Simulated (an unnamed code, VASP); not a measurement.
**Two plane-wave programs on CrTe3P**

```
Cr Te P
1.0
     5.27198    0.00000    0.00000
     0.00000    5.27198    0.00000
     0.00000    0.00000    5.27198
Cr Te P
1 3 1
Direct
  0.00000 0.00000 0.00000
  0.00000 0.50000 0.50000
  0.50000 0.00000 0.50000
  0.50000 0.50000 0.00000
  0.50000 0.50000 0.50000
```

Alike in both runs: functional r2SCAN; k mesh 4 × 4 × 4; occupations gaussian, width 0.1 eV; collinear spin.

The unnamed code relaxed the structure, and its values are those at the end. VASP's run is a single point on that final structure, the one shown.

```csv
,VASP,unnamed code
version,VASP 6.6.1,unnamed code
potentials or method,"VASP PAW PBE potentials, release 64 (Cr_pv, Te, P)","scalar-relativistic, plane waves, PAW"
plane-wave cutoff (eV),550,500
valence electrons in the cell,35,67
```

VASP gave:

* gap on the k mesh at the Fermi level (eV): none
* pressure (GPa): -0.1
* net moment per atom (μB): 0.73
* size of the moment on the site where the two differ most (μB): 4.25

Q: What did the unnamed code give for the same quantities?

A: gap on the k mesh at the Fermi level (eV): none; pressure (GPa): 0.0; net moment per atom (μB): 0.73; size of the moment on the site where the two differ most (μB): 4.61.

VASP's potentials were made for PBE, not for r2SCAN. Site moments also hang on the region over which each program counts them. A gap of «none» marks a metal or a gap that the smearing closes. The functional is the same, so the differences come from potentials, cutoffs and numerics. VASP's potentials hold 35 valence electrons a cell and the unnamed code's 67, so a difference there can come from the potentials and not from the codes.

Spin-orbit coupling is off throughout.

Cost of the runs:

- unnamed code: 146 s of wall time on 1 thread of an Arm Neoverse V1, started by `dft run input.yaml --threads 1 --pin off --max-ram 2560MiB --backend cpu --events-out ev --progress --plain --runs-dir out`.

Each time is that of a single run on a shared host, so it is rough. The unnamed code's time covers its whole relaxation, of 5 steps. The unnamed code was a development build. These times show the scale of the cost.
